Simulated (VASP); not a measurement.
# TaN (Fm-3m) in VASP: single point with r2SCAN+rVV10

Aim: the single point of TaN with r2SCAN+rVV10.

All numbers are computed with VASP 6.6.1; they aren't measurements. Logs are shortened: lines on timing, memory, paths and dates and some standing lists are left out, and cuts for length are marked.

## (1) The cell of the first run

Symmetry: Fm-3m, No. 225, cubic system. The conventional cell has a = 4.387 Å, b = 4.387 Å, c = 4.387 Å, α = 90.00°, β = 90.00°, γ = 90.00°. Ta (site symmetry m-3m) has 6 N at 2.19 Å within 2.9 Å. Within 2.9 Å of N (site symmetry m-3m) lie 6 Ta at 2.19 Å.

## (2) Single point, r2SCAN+rVV10

POSCAR reads:

```
TaN
1.0
    0.0000000000      2.1934857713      2.1934857713
    2.1934857713      0.0000000000      2.1934857713
    2.1934857713      2.1934857713      0.0000000000
Ta N
1 1
Direct
    0.0000000000      0.0000000000      0.0000000000
    0.5000000000      0.5000000000      0.5000000000
```

INCAR.step1 reads:

```
PREC = Accurate ; ENCUT = 770
ISMEAR = 0 ; SIGMA = 0.1
LREAL = F ; LASPH = T
NELM = 120 ; NBANDS = 16
GGA = PE ; ALGO = Normal
EDIFF = 1E-5 ; LWAVE = T
LCHARG = F ; GGA_COMPAT = F
```

INCAR.step2 reads:

```
PREC = Accurate ; ENCUT = 770
EDIFF = 1E-6 ; ISMEAR = 0
SIGMA = 0.1 ; LREAL = F
LASPH = T ; NELM = 120
ALGO = Normal ; ISIF = 2
LWAVE = F ; LCHARG = F
METAGGA = R2SCAN ; LMIXTAU = T
LUSE_VDW = T ; IVDW_NL = 2
BPARAM = 11.95 ; CPARAM = 0.0093
NBANDS = 16 ; ISTART = 1
GGA_COMPAT = F
```

KPOINTS reads:

```
regular mesh
0
Gamma
  16 16 16
```

Potentials or basis: VASP PAW PBE potentials, release 64 (Ta_sv_GW, N).

Command:

```
$ cat potpaw_PBE.64/Ta_sv_GW/POTCAR potpaw_PBE.64/N/POTCAR > POTCAR
$ cp INCAR.step1 INCAR
$ mpirun -np 1 vasp_std > vasp.out
$ cp INCAR.step2 INCAR
$ mpirun -np 1 vasp_std > vasp.out
```

OUTCAR:

```text
PREC = Accurate
   ENCUT = 770
   EDIFF = 1E-6
   ISMEAR = 0
   LREAL = F
   LASPH = T
   NELM = 120
   ISIF = 2
   METAGGA = R2SCAN
   IVDW_NL = 2
   BPARAM = 11.95
   ISTART = 1

 ion  position               nearest neighbor table
   1  0.000  0.000  0.000-   2 2.19   2 2.19   2 2.19   2 2.19   2 2.19   2 2.19
   2  0.500  0.500  0.500-   1 2.19   1 2.19   1 2.19   1 2.19   1 2.19   1 2.19

  LATTYP: Found a face centered cubic cell.
 ALAT       =     4.3869715426

  Lattice vectors:

 A1 = (   0.0000000000,   2.1934857713,   2.1934857713)
 A2 = (   2.1934857713,   0.0000000000,   2.1934857713)
 A3 = (   2.1934857713,   2.1934857713,   0.0000000000)

Analysis of symmetry for initial positions (statically):
=====================================================================
 Subroutine PRICEL returns:
 Original cell was already a primitive cell.

 Routine SETGRP: Setting up the symmetry group for a
 face centered cubic supercell.

 Subroutine GETGRP returns: Found 48 space group operations
 (whereof 48 operations were pure point group operations)
 out of a pool of 48 trial point group operations.

The static configuration has the point symmetry O_h .

Analysis of symmetry for dynamics (positions and initial velocities):
=====================================================================
 Subroutine PRICEL returns:
 Original cell was already a primitive cell.

 Routine SETGRP: Setting up the symmetry group for a
 face centered cubic supercell.

 Subroutine GETGRP returns: Found 48 space group operations
 (whereof 48 operations were pure point group operations)
 out of a pool of 48 trial point group operations.

The dynamic configuration has the point symmetry O_h .

 Subroutine INISYM returns: Found 48 space group operations
 (whereof 48 operations are pure point group operations),
 and found     1 'primitive' translations

----------------------------------------------------------------------------------------

                                     Primitive cell

  volume of cell :      21.1074

  direct lattice vectors                    reciprocal lattice vectors
     0.000000000  2.193485771  2.193485771    -0.227947683  0.227947683  0.227947683
     2.193485771  0.000000000  2.193485771     0.227947683 -0.227947683  0.227947683
     2.193485771  2.193485771  0.000000000     0.227947683  0.227947683 -0.227947683

  length of vectors
     3.102057327  3.102057327  3.102057327     0.394816969  0.394816969  0.394816969

  position of ions in fractional coordinates (direct lattice)
     0.000000000  0.000000000  0.000000000
     0.500000000  0.500000000  0.500000000

  ion indices of the primitive-cell ions
   primitive index   ion index
                 1           1
                 2           2

----------------------------------------------------------------------------------------

 KPOINTS: regular mesh

Automatic generation of k-mesh.
 Grid dimensions read from file:
 generate k-points for:   16   16   16

 Generating k-lattice:

  Cartesian coordinates                     Fractional coordinates (reciprocal lattice)
    -0.014246730  0.014246730  0.014246730     0.062500000  0.000000000  0.000000000
     0.014246730 -0.014246730  0.014246730     0.000000000  0.062500000  0.000000000
     0.014246730  0.014246730 -0.014246730     0.000000000  0.000000000  0.062500000

  Length of vectors
     0.024676061  0.024676061  0.024676061

  Shift w.r.t. Gamma in fractional coordinates (k-lattice)
     0.000000000  0.000000000  0.000000000

 Subroutine IBZKPT returns following result:
 ===========================================

 Found    145 irreducible k-points:

 Following reciprocal coordinates:
            Coordinates               Weight
  0.000000  0.000000  0.000000      1.000000
  0.062500  0.000000  0.000000      8.000000
  0.125000  0.000000  0.000000      8.000000
  0.187500  0.000000  0.000000      8.000000
  0.250000  0.000000  0.000000      8.000000
  0.312500  0.000000  0.000000      8.000000
[... 16 lines left out ...]
 -0.125000  0.062500  0.000000     24.000000
 -0.062500  0.062500  0.000000     12.000000
 [... further k-points ...]
   k-points           NKPTS =    145   k-points in BZ     NKDIM =    145   number of bands    NBANDS=     16
   number of dos      NEDOS =    301   number of ions     NIONS =      2
   total plane-waves  NPLWV =  21952
   dimension x,y,z NGX =    28 NGY =   28 NGZ =   28
   dimension x,y,z NGXF=    56 NGYF=   56 NGZF=   56
   ions per type =               1   1
   NGX,Y,Z   is equivalent  to a cutoff of  15.01, 15.01, 15.01 a.u.
   NGXF,Y,Z  is equivalent  to a cutoff of  30.01, 30.01, 30.01 a.u.
 SYSTEM =  unknown system
   PREC   = accura    normal or accurate (medium, high low for compatibility)
   ISTART =      1    job   : 0-new  1-cont  2-samecut
   ICHARG =      0    charge: 1-file 2-atom 10-const
   ISPIN  =      1    spin polarized calculation?
   LNONCOLLINEAR =      F non collinear calculations
   LSORBIT =      F    spin-orbit coupling
   LASPH  =      T    aspherical Exc in radial PAW
   ENCUT  =  770.0 eV  56.59 Ry    7.52 a.u.   7.02  7.02  7.02*2*pi/ulx,y,z
   NELM   =    120;   NELMIN=  2; NELMDL=  0     # of ELM steps
   EDIFF  = 0.1E-05   stopping-criterion for ELM
   LREAL  =      F    real-space projection
   EDIFFG = 0.1E-04   stopping-criterion for IOM
   NSW    =      0    number of steps for IOM
   IBRION =     -1    ionic relax: 0-MD 1-quasi-New 2-CG
   NFREE  =      0    steps in history (QN), initial steepest desc. (CG)
   ISIF   =      2    stress and relaxation
   ISYM   =      2    0-nonsym 1-usesym 2-fastsym
   POTIM  = 0.5000    time-step for ionic-motion
   TEBEG  =    0.0;   TEEND  =   0.0 temperature during run
   PSTRESS=    0.0 pullay stress
   NELECT =      18.0000    total number of electrons
   NUPDOWN=      -1.0000    fix difference up-down
   EMIN   =  10.00;   EMAX   =-10.00  energy-range for DOS
   EFERMI =   0.00;   METHOD = LEGACY
   ISMEAR =     0;   SIGMA  =   0.10  broadening in eV -4-tet -1-fermi 0-gaus
   EFERMI_NEDOS =   21; number of points for ismear=-14 and -15
   IALGO  =     38    algorithm
   IMIX   =      4    mixing-type and parameters
     AMIX     =   0.40;   BMIX     =  1.00
     AMIX_MAG =   1.60;   BMIX_MAG =  1.00
  volume/ion in A,a.u.               =      10.55        71.22
  Fermi-wavevector in a.u.,A,eV,Ry     =   1.552462  2.933727 32.791902  2.410137
  Thomas-Fermi vector in A             =   2.656833
   LORBIT       =      0    0 simple, 1 ext, 2 COOP (PROOUT), +10 PAW based schemes
   METAGGA = R2SCAN    functional components
   LHFCALC =     F    Hartree Fock is set to
   AEXX    =    0.0000 exact exchange contribution
   IVDW_NL    =     2    kernel type
   BPARAM     =11.9500
   IVDW    =     0    specifies the selected vdW correction
   LEPSILON=     F    determine dielectric tensor
   LRPA    =     F    only Hartree local field effects (RPA)
 non-spin polarized calculation
 Gauss-broadening in eV      SIGMA  =   0.10
  energy-cutoff  :      770.00
  volume of cell :       21.11
 maximum number of plane-waves:      1037
   NGX = 13   NGY = 13   NGZ = 13

 number of electron      18.0000000 magnetization

 Free energy of the ion-electron system (eV)
  ---------------------------------------------------
  ext. energy  EPLUGINS =         0.00000000
  ---------------------------------------------------
  free energy    TOTEN  =       -61.79061313 eV

  energy without entropy =      -61.78515531  energy(sigma->0) =      -61.78788422

 E-fermi :  13.9658     XC(G=0): -14.8394

 val. band max:       13.9635304693   @ k =  -0.3125   0.3125   0.1250
 cond. band min:      13.9784084945   @ k =  -0.3125   0.3125   0.0625
 fundamental gap:      0.0148780252
 Fermi energy:        13.9658480646

 k-point     1 :       0.0000    0.0000    0.0000
  band No.  band energies     occupation
      1     -57.6457      2.00000
      2     -23.1257      2.00000
      3     -23.1257      2.00000
      4     -23.1257      2.00000
      5      -6.0889      2.00000
      6       9.8003      2.00000
[... 8 lines left out ...]
     15      23.6239      0.00000
     16      38.7525      0.00000

 k-point     2 :       0.0625    0.0000    0.0000
  band No.  band energies     occupation
      1     -57.6434      2.00000
      2     -23.1630      2.00000
      3     -23.1289      2.00000
      4     -23.1289      2.00000
      5      -5.9920      2.00000
      6       9.2928      2.00000
[... 8 lines left out ...]
     15      23.9237      0.00000
     16      37.3665      0.00000

 k-point     3 :       0.1250    0.0000    0.0000
  band No.  band energies     occupation
      1     -57.6367      2.00000
      2     -23.2679      2.00000
      3     -23.1382      2.00000
      4     -23.1382      2.00000
      5      -5.7118      2.00000
      6       8.2334      2.00000
[... 8 lines left out ...]
     15      24.7532      0.00000
     16      35.1491      0.00000

 k-point     4 :       0.1875    0.0000    0.0000
  band No.  band energies     occupation
      1     -57.6267      2.00000
      2     -23.4213      2.00000
      3     -23.1519      2.00000
      4     -23.1519      2.00000
      5      -5.2792      2.00000
      6       7.0355      2.00000
[... 8 lines left out ...]
     15      25.8710      0.00000
     16      33.1450      0.00000
[... 324 lines left out ...]
 k-point    22 :      -0.1875    0.0625    0.0000
  band No.  band energies     occupation
      1     -57.6213      2.00000
      2     -23.4850      2.00000
      3     -23.1922      2.00000
      4     -23.1453      2.00000
      5      -5.0542      2.00000
      6       6.4639      2.00000
[... 8 lines left out ...]
     15      26.4082      0.00000
     16      31.5493      0.00000

 k-point    23 :      -0.1250    0.0625    0.0000
  band No.  band energies     occupation
      1     -57.6319      2.00000
      2     -23.3288      2.00000
      3     -23.1710      2.00000
      4     -23.1334      2.00000
      5      -5.5113      2.00000
      6       7.5602      2.00000
[... 8 lines left out ...]
     15      25.3356      0.00000
     16      33.5738      0.00000

 k-point    24 :      -0.0625    0.0625    0.0000
  band No.  band energies     occupation
      1     -57.6396      2.00000
      2     -23.2146      2.00000
      3     -23.1488      2.00000
      4     -23.1276      2.00000
      5      -5.8360      2.00000
      6       8.5814      2.00000
[... 8 lines left out ...]
     15      24.3999      0.00000
     16      35.8215      0.00000

 [... further k-points ...]

------------------------ aborting loop because EDIFF is reached ----------------------------------------

  FORCE on cell =-STRESS in cart. coord.  units (eV):
  Direction    XX          YY          ZZ          XY          YZ          ZX
  --------------------------------------------------------------------------------------
  -------------------------------------------------------------------------------------
  Total        0.0648562      0.0648562      0.0648562     -0.0000000     -0.0000000      0.0000000
  in kB        4.9229762      4.9229762      4.9229762     -0.0000000     -0.0000000      0.0000000
  external PRESSURE =       4.9229762 kB  Pullay stress =       0.0000000 kB

 VOLUME and BASIS-vectors are now :
 -----------------------------------------------------------------------------
  energy-cutoff  :      770.00
  volume of cell :       21.11
      direct lattice vectors                 reciprocal lattice vectors
     0.000000000  2.193485771  2.193485771    -0.227947683  0.227947683  0.227947683
     2.193485771  0.000000000  2.193485771     0.227947683 -0.227947683  0.227947683
     2.193485771  2.193485771  0.000000000     0.227947683  0.227947683 -0.227947683

 POSITION                                       TOTAL-FORCE (eV/Angst)
 -----------------------------------------------------------------------------------
      0.00000      0.00000      0.00000        -0.000000     -0.000000     -0.000000
      2.19349      2.19349      2.19349         0.000000      0.000000      0.000000
 -----------------------------------------------------------------------------------
    total drift:                                0.000000      0.000000      0.000000

  FREE ENERGIE OF THE ION-ELECTRON SYSTEM (eV)
  ---------------------------------------------------
  free  energy   TOTEN  =       -61.7906131285 eV

  energy  without entropy=      -61.7851553121  energy(sigma->0) =      -61.78788422
```

It took 6.2 min on 1 thread of AMD EPYC 7R43 (Zen 3), shared host; peak memory 0.3 GiB.

What came out:

```yaml
Free_energy: -61.7906 eV
Pressure: 0.5 GPa
Band_gap_on_the_k_mesh: zero (bands 9 and 10 overlap by 4.14 eV)
```

Levels at points of the mesh, in eV from the Fermi level:
```tsv
k point	band 6	band 7	band 8	band 9	band 10	band 11	band 12	band 13
(0.00, 0.00, 0.00)	-4.17	-4.17	-4.17	-2.17	-2.17	-2.17	0.18	0.18
(0.50, 0.00, 0.00)	-10.89	-8.02	-8.02	1.97	1.97	2.10	4.04	7.94
(0.50, 0.50, 0.00)	-7.10	-5.66	-5.01	-5.01	2.29	3.62	3.62	4.83
```

Caveat: the PAW data sets were made with another functional, which shifts forces and pressure a little; spin-orbit coupling is left out, which moves the levels of the heavy elements.
